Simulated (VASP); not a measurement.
Set up this calculation in VASP 6.6.1, as the native input.

```yaml
Task: relaxation of the atoms
Functional: PBE
Potentials_or_basis: VASP PAW PBE potentials, release 64 (Al)
Cutoff: 520 eV
k_mesh: 4 × 4 × 4
Occupations: gaussian, width 0.1 eV
Spin: no spin polarisation
Dipole_correction: no
Further_INCAR_settings: LREAL = Auto; ALGO = Fast; EDIFF = 1e-06; IBRION = 2; EDIFFG = -0.025; NSW = 80
```

The structure of Al (a cell with a defect) lies in POSCAR:

```
Al
1.0
    0.0000000000      6.0621852160     -6.0621852160
    6.0621852160      6.0621852160      0.0000000000
    6.0621852160      0.0000000000     -6.0621852160
Al
26
Direct
    0.6666666667      0.3333333333      0.6666666667
    0.6666666667      0.6666666667      0.6666666667
    0.3333333333      1.0000000000      0.6666666667
    0.3333333333      0.3333333333      0.6666666667
    0.3333333333      0.6666666667      0.6666666667
    0.0000000000      0.0000000000      0.6666666667
    0.0000000000      0.3333333333      0.6666666667
    0.0000000000      0.6666666667      0.6666666667
    0.6666666667      1.0000000000      0.3333333333
    0.6666666667      0.3333333333      0.3333333333
    0.6666666667      0.6666666667      0.3333333333
    0.3333333333      0.0000000000      0.3333333333
    0.3333333333      0.3333333333      0.3333333333
    0.3333333333      0.6666666667      0.3333333333
    0.0000000000      0.0000000000      0.3333333333
    0.0000000000      0.3333333333      0.3333333333
    0.0000000000      0.6666666667      0.3333333333
    0.6666666667      0.0000000000      0.0000000000
    0.6666666667      0.3333333333      0.0000000000
    0.6666666667      0.6666666667      0.0000000000
    0.3333333333      0.0000000000      0.0000000000
    0.3333333333      0.3333333333      0.0000000000
    0.3333333333      0.6666666667      0.0000000000
    0.0000000000      0.0000000000      0.0000000000
    0.0000000000      0.3333333333      0.0000000000
    0.0000000000      0.6666666667      0.0000000000
```

This cell differs from its parent crystal: atoms taken out.

One way to write it, as run:

INCAR

```
SYSTEM = Al
ALGO     = Fast           ! electronic algorithm
EDIFF    = 1E-6           ! SCF threshold, eV
EDIFFG   = -0.025         ! ionic threshold
ENCUT    = 520            ! plane-wave cutoff, eV
GGA      = PE             ! functional
IBRION   = 2              ! ionic algorithm
ISIF     = 2              ! what is computed and relaxed
ISMEAR   = 0              ! smearing method
LASPH    = .TRUE.         ! aspherical terms in the spheres
LCHARG   = .FALSE.        ! write CHGCAR
LREAL    = Auto         
LWAVE    = .FALSE.        ! write WAVECAR
NELM     = 60             ! most SCF steps
NSW      = 80             ! ionic steps
PREC     = Accurate       ! precision mode
SIGMA    = 0.1            ! smearing width, eV
```

KPOINTS

```
k-points
0
G
  4 4 4
  0 0 0
```

Potentials or basis: VASP PAW PBE potentials, release 64 (Al).

Launch:

```sh
$ cat potpaw_PBE.64/Al/POTCAR > POTCAR
$ mpirun -np 1 vasp_std > vasp.out
```

Results of the run:

```
Energy gained by relaxing    : 0.6 meV/atom
Ionic steps                  : 3
Pressure after relaxing      : -0.6 GPa
Largest force after relaxing : 0.018 eV/Å
Band gap on the k mesh       : zero (bands 39 and 40 overlap by 0.63 eV)
```

Caveat: the cell differs from its parent crystal (atoms taken out).

Wall time 14 min on 1 thread of Oxide Virtual Turin-like Processor, with other jobs on the host, peak memory 0.56 GiB.
